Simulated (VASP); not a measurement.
# InAs (F-43m) in VASP: single point with HSE06

Aim: the single point of InAs with HSE06.

Program: VASP 6.6.1. These are calculated values, not measurements. Logs are shortened: lines on timing, memory, paths and dates and some standing lists are left out, and cuts for length are marked.

### Step 1. The cell of the first run

It takes space group F-43m (No. 216, cubic). Conventional cell: a = 6.157 Å, b = 6.157 Å, c = 6.157 Å, α = 90.00°, β = 90.00°, γ = 90.00°. Within 3.5 Å of In (site symmetry -43m) lie 4 As at 2.67 Å. As (site symmetry -43m) has 4 In at 2.67 Å within 3.5 Å.

### Step 2. Single point, HSE06 (29.18 Å³/atom)

The input, POSCAR:

```
InAs
1.0
    0.0000000000      3.0786645648      3.0786645648
    3.0786645648      0.0000000000      3.0786645648
    3.0786645648      3.0786645648      0.0000000000
In As
1 1
Direct
    0.0000000000      0.0000000000      0.0000000000
    0.2500000000      0.2500000000      0.2500000000
```

The input, INCAR.step1:

```
SYSTEM = InAs
  PREC = Accurate
  ENCUT = 520
  EDIFF = 1E-5
  ISMEAR = 0
  SIGMA = 0.02
  LREAL = .False.
  LASPH = .True.
  NELM = 60
  ALGO = Normal
  ISIF = 2
  LWAVE = .True.
  LCHARG = .False.
  GGA = PE
  NBANDS = 16
  KPAR = 4
```

The input, INCAR.step2:

```
SYSTEM = InAs
  PREC = Accurate
  ENCUT = 520
  EDIFF = 1E-6
  ISMEAR = 0
  SIGMA = 0.02
  LREAL = .False.
  LASPH = .True.
  NELM = 60
  ALGO = Normal
  ISIF = 2
  LWAVE = .False.
  LCHARG = .False.
  GGA = PE
  LHFCALC = .True.
  HFSCREEN = 0.2079
  PRECFOCK = Normal
  ISTART = 1
  NBANDS = 16
  KPAR = 4
```

The input, KPOINTS:

```
Automatic mesh
0
Gamma
  8 8 8
  0 0 0
```

Potentials or basis: VASP PAW PBE potentials, release 64 (In_d, As).

Launch:

```
$ cat potpaw_PBE.64/In_d/POTCAR potpaw_PBE.64/As/POTCAR > POTCAR
$ cp INCAR.step1 INCAR
$ mpirun -np 4 vasp_std > vasp.out
$ cp INCAR.step2 INCAR
$ mpirun -np 4 vasp_std > vasp.out
```

OUTCAR:

```text
SYSTEM = InAs
   PREC = Accurate
   ENCUT = 520
   EDIFF = 1E-6
   ISMEAR = 0
   LREAL = .False.
   LASPH = .True.
   NELM = 60
   ISIF = 2
   GGA = PE
   LHFCALC = .True.
   HFSCREEN = 0.2079
   PRECFOCK = Normal
   ISTART = 1

 ion  position               nearest neighbor table
   1  0.000  0.000  0.000-   2 2.67   2 2.67   2 2.67   2 2.67
   2  0.250  0.250  0.250-   1 2.67   1 2.67   1 2.67   1 2.67

  LATTYP: Found a face centered cubic cell.
 ALAT       =     6.1573291296

  Lattice vectors:

 A1 = (   0.0000000000,   3.0786645648,   3.0786645648)
 A2 = (   3.0786645648,   0.0000000000,   3.0786645648)
 A3 = (   3.0786645648,   3.0786645648,   0.0000000000)

Analysis of symmetry for initial positions (statically):
=====================================================================
 Subroutine PRICEL returns:
 Original cell was already a primitive cell.

 Routine SETGRP: Setting up the symmetry group for a
 face centered cubic supercell.

 Subroutine GETGRP returns: Found 24 space group operations
 (whereof 24 operations were pure point group operations)
 out of a pool of 48 trial point group operations.

The static configuration has the point symmetry T_d .

Analysis of symmetry for dynamics (positions and initial velocities):
=====================================================================
 Subroutine PRICEL returns:
 Original cell was already a primitive cell.

 Routine SETGRP: Setting up the symmetry group for a
 face centered cubic supercell.

 Subroutine GETGRP returns: Found 24 space group operations
 (whereof 24 operations were pure point group operations)
 out of a pool of 48 trial point group operations.

The dynamic configuration has the point symmetry T_d .

 Subroutine INISYM returns: Found 24 space group operations
 (whereof 24 operations are pure point group operations),
 and found     1 'primitive' translations

----------------------------------------------------------------------------------------

                                     Primitive cell

  volume of cell :      58.3602

  direct lattice vectors                    reciprocal lattice vectors
     0.000000000  3.078664565  3.078664565    -0.162408080  0.162408080  0.162408080
     3.078664565  0.000000000  3.078664565     0.162408080 -0.162408080  0.162408080
[... 91 lines left out ...]
   ISIF   =      2    stress and relaxation
   ISYM   =      3    0-nonsym 1-usesym 2-fastsym
   POTIM  = 0.5000    time-step for ionic-motion
   TEBEG  =    0.0;   TEEND  =   0.0 temperature during run
   PSTRESS=    0.0 pullay stress
   NELECT =      18.0000    total number of electrons
   NUPDOWN=      -1.0000    fix difference up-down
   EMIN   =  10.00;   EMAX   =-10.00  energy-range for DOS
   EFERMI =   0.00;   METHOD = LEGACY
   ISMEAR =     0;   SIGMA  =   0.02  broadening in eV -4-tet -1-fermi 0-gaus
   EFERMI_NEDOS =   21; number of points for ismear=-14 and -15
   IALGO  =     38    algorithm
   IMIX   =      1    mixing-type and parameters
     AMIX     =   0.40;   BMIX     =  1.00
     AMIX_MAG =   1.60;   BMIX_MAG =  1.00
  volume/ion in A,a.u.               =      29.18       196.92
  Fermi-wavevector in a.u.,A,eV,Ry     =   1.106097  2.090221 16.646062  1.223451
  Thomas-Fermi vector in A             =   2.242593
   LORBIT       =      0    0 simple, 1 ext, 2 COOP (PROOUT), +10 PAW based schemes
   GGA     = PE    functional components
   LHFCALC =     T    Hartree Fock is set to
   PRECFOCK=normal    Normal, Fast or Accurate (Low or Medium for compatibility)
   ENCUT4O =  -1.0   cutoff for four orbital integrals eV
   NKREDX  =     1    reduce k-point grid by
   NKREDY  =     1    reduce k-point grid by
   NKREDZ  =     1    reduce k-point grid by
   AEXX    =    0.2500 exact exchange contribution
   HFSCREEN=    0.2079 screening length (either q_TF or 0.3 A-1)
   HFSCREENC=   0.2079 screening length for correlation (either q_TF or 0.3 A-1)
   ENCUTFOCK=  -1.0 apply spherical cutoff to Coloumb kernel
   IVDW    =     0    specifies the selected vdW correction
   LEPSILON=     F    determine dielectric tensor
   LRPA    =     F    only Hartree local field effects (RPA)
 non-spin polarized calculation
 Gauss-broadening in eV      SIGMA  =   0.02
  energy-cutoff  :      520.00
  volume of cell :       58.36
 maximum number of plane-waves:      1591
  NGX = 28; NGY = 28; NGZ = 28

 number of electron      18.0000006 magnetization

 Free energy of the ion-electron system (eV)
  ---------------------------------------------------
  ext. energy  EPLUGINS =         0.00000000
  ---------------------------------------------------
  free energy    TOTEN  =        -9.22203034 eV

  energy without entropy =       -9.22203034  energy(sigma->0) =       -9.22203034

 E-fermi :   3.6555     XC(G=0):  -7.3991

 val. band max:        3.5738627415   @ k =   0.0000   0.0000   0.0000
 cond. band min:       3.7786115433   @ k =   0.0000   0.0000   0.0000
 fundamental gap:      0.2047488018
 Fermi energy:         3.6555319366

 k-point     1 :       0.0000    0.0000    0.0000
  band No.  band energies     occupation
      1     -12.4715      2.00000
      2     -12.4715      2.00000
      3     -12.4715      2.00000
      4     -12.3593      2.00000
      5     -12.3593      2.00000
      6      -9.1078      2.00000
[... 433 lines left out ...]
      3     -12.4266      2.00000
      4     -12.3635      2.00000
      5     -12.3536      2.00000
      6      -7.4037      2.00000
[... 8 lines left out ...]
     15      14.7562      0.00000
     16      15.4970      0.00000

 [... further k-points ...]

------------------------ aborting loop because EDIFF is reached ----------------------------------------

  FORCE on cell =-STRESS in cart. coord.  units (eV):
  Direction    XX          YY          ZZ          XY          YZ          ZX
  --------------------------------------------------------------------------------------
  -------------------------------------------------------------------------------------
  Total       -0.5523051     -0.5523051     -0.5523051      0.0000000      0.0000000     -0.0000000
  in kB      -15.1625590    -15.1625590    -15.1625590      0.0000000      0.0000000     -0.0000000
  external PRESSURE =     -15.1625590 kB  Pullay stress =       0.0000000 kB

 VOLUME and BASIS-vectors are now :
 -----------------------------------------------------------------------------
  energy-cutoff  :      520.00
  volume of cell :       58.36
      direct lattice vectors                 reciprocal lattice vectors
     0.000000000  3.078664565  3.078664565    -0.162408080  0.162408080  0.162408080
     3.078664565  0.000000000  3.078664565     0.162408080 -0.162408080  0.162408080
     3.078664565  3.078664565  0.000000000     0.162408080  0.162408080 -0.162408080

 POSITION                                       TOTAL-FORCE (eV/Angst)
 -----------------------------------------------------------------------------------
      0.00000      0.00000      0.00000         0.000000      0.000000     -0.000000
      1.53933      1.53933      1.53933        -0.000000     -0.000000      0.000000
 -----------------------------------------------------------------------------------
    total drift:                                0.000016      0.000014      0.000011

  FREE ENERGIE OF THE ION-ELECTRON SYSTEM (eV)
  ---------------------------------------------------
  free  energy   TOTEN  =        -9.2220303376 eV

  energy  without entropy=       -9.2220303376  energy(sigma->0) =       -9.22203034
```

Wall time 50 min (4 MPI ranks of AMD EPYC 9R45 (Zen 5), shared host); peak memory 0.33 GiB.

What came out:

| Quantity | Value |
| --- | --- |
| Free energy | -9.2220 eV |
| Pressure | -1.5 GPa |
| Band gap on the k mesh | 0.20 eV |

Caveat: the PAW data sets were made with another functional, which shifts forces and pressure a little; spin-orbit coupling is left out, which moves the levels of the heavy elements.
